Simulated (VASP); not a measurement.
Wanted: the native input for a VASP 6.6.1 run.

```yaml
Task: electric field gradients
Functional: PBE
Potentials_or_basis: VASP PAW PBE potentials, release 64 (Ru_pv, S)
Cutoff: 520 eV
k_mesh: 5 × 5 × 5
Occupations: fermi-dirac, width 0.02 eV
Spin: collinear spin, ferromagnetic start
Starting_moments: "[2.0, 2.0, 2.0, 2.0, 0.0, 0.0, 0.0, 0.0, 0.0, 0.0, 0.0, 0.0] μB"
Dipole_correction: no
Further_INCAR_settings: ALGO = Normal; EDIFF = 1e-08; NBANDS = 68
```

The structure of RuS2 lies in POSCAR:

```
RuS2
1.0
    5.5700000000      0.0000000000      0.0000000000
    0.0000000000      5.5700000000      0.0000000000
    0.0000000000      0.0000000000      5.5700000000
Ru S
4 8
Direct
    0.0000000000      0.0000000000      0.0000000000
    0.5000000000      0.0000000000      0.5000000000
    0.5000000000      0.5000000000      0.0000000000
    0.0000000000      0.5000000000      0.5000000000
    0.6250000000      0.6250000000      0.6250000000
    0.8750000000      0.3750000000      0.1250000000
    0.1250000000      0.8750000000      0.3750000000
    0.3750000000      0.1250000000      0.8750000000
    0.3750000000      0.3750000000      0.3750000000
    0.1250000000      0.6250000000      0.8750000000
    0.8750000000      0.1250000000      0.6250000000
    0.6250000000      0.8750000000      0.1250000000
```

These files were run (other wordings do the same):

INCAR

```
SYSTEM = RuS2
PREC = Accurate ; ENCUT = 520
EDIFF = 1E-8 ; ISMEAR = -1
SIGMA = 0.02 ; LREAL = .False.
LASPH = .True. ; NELM = 150
ALGO = Normal ; ISIF = 2
LWAVE = .False. ; LCHARG = .False.
ISPIN = 2 ; MAGMOM = 2 2 2 2 0 0 0 0 0 0 0 0
LORBIT = 11 ; LMAXMIX = 4
GGA = PE ; LEFG = .True.
NBANDS = 68
```

KPOINTS

```
Automatic mesh
0
Gamma
  5 5 5
  0 0 0
```

Potentials or basis: VASP PAW PBE potentials, release 64 (Ru_pv, S).

The run is started by

```bash
$ cat potpaw_PBE.64/Ru_pv/POTCAR potpaw_PBE.64/S/POTCAR > POTCAR
$ mpirun -np 1 vasp_std > vasp.out
```

Results of the run:

- Pressure: 9.8 GPa
- Band gap on the k mesh: zero (filled and empty bands overlap)
- Net moment: 0.00 μB per cell
- Largest electric field gradient by atom: Ru -42.6; S +118.3 V/Å²
- Valence electrons inside the program's atomic spheres: Ru 12.86; S 3.65

Caveat: the cell stands under pressure; without QUAD_EFG the Cq values of the log hold for a quadrupole moment of 1 mb, not for the nuclei.

Run time: 8.2 min on 1 thread of Intel Xeon 8481C, with other jobs on the host, peak memory 0.4 GiB.
